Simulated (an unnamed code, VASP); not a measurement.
**Two plane-wave programs on TiN**

```
CELL_PARAMETERS angstrom
0.00000 2.12062 2.12062
2.12062 0.00000 2.12062
2.12062 2.12062 0.00000
ATOMIC_POSITIONS crystal
Ti 0.00000 0.00000 0.00000
N 0.50000 0.50000 0.50000
```

Alike in both runs: task relaxation of cell and atoms; functional LDA; k mesh 8 × 8 × 8; occupations gaussian, width 0.1 eV; no spin polarisation.

```csv
,VASP,unnamed code
version,VASP 6.6.1,unnamed code
potentials or method,"VASP PAW LDA potentials, release 64 (Ti_sv, N), cutoff 600 eV","scalar-relativistic, plane waves, PAW"
valence electrons in the cell,17,17
```

```tsv
	VASP	unnamed code	unnamed code less VASP
gap on the k mesh at the Fermi level, each at its own relaxed structure (eV)	none	none	-
relaxed volume (Å³/atom)	9.12	9.08	-0.036
relaxed cell length with the largest relative difference (Å)	2.954	2.950	-0.0039
```

LDA's correlation is that of Perdew and Zunger in VASP and of Perdew and Wang (1992) in the unnamed code. A gap of «none» marks a metal or a gap that the smearing closes.

Cost of the runs:

|  | VASP | unnamed code |
| --- | --- | --- |
| wall time | not given | 0.94 s |
| run on | 1 core | 4 threads |
| processor | Intel Xeon 6975P-C | Intel Xeon Platinum 8375C (Ice Lake) |
| launch command | `mpirun -np 1 vasp_std > vasp.out` | `dft run input.yaml --threads 4 --pin off --max-ram 10240MiB --backend cpu --events-out ev --progress --plain --runs-dir out` |

Each time is that of a single run on a host shared with other jobs, which can slow it. The unnamed code's time covers its whole relaxation, of 4 steps. The unnamed code was a development build.
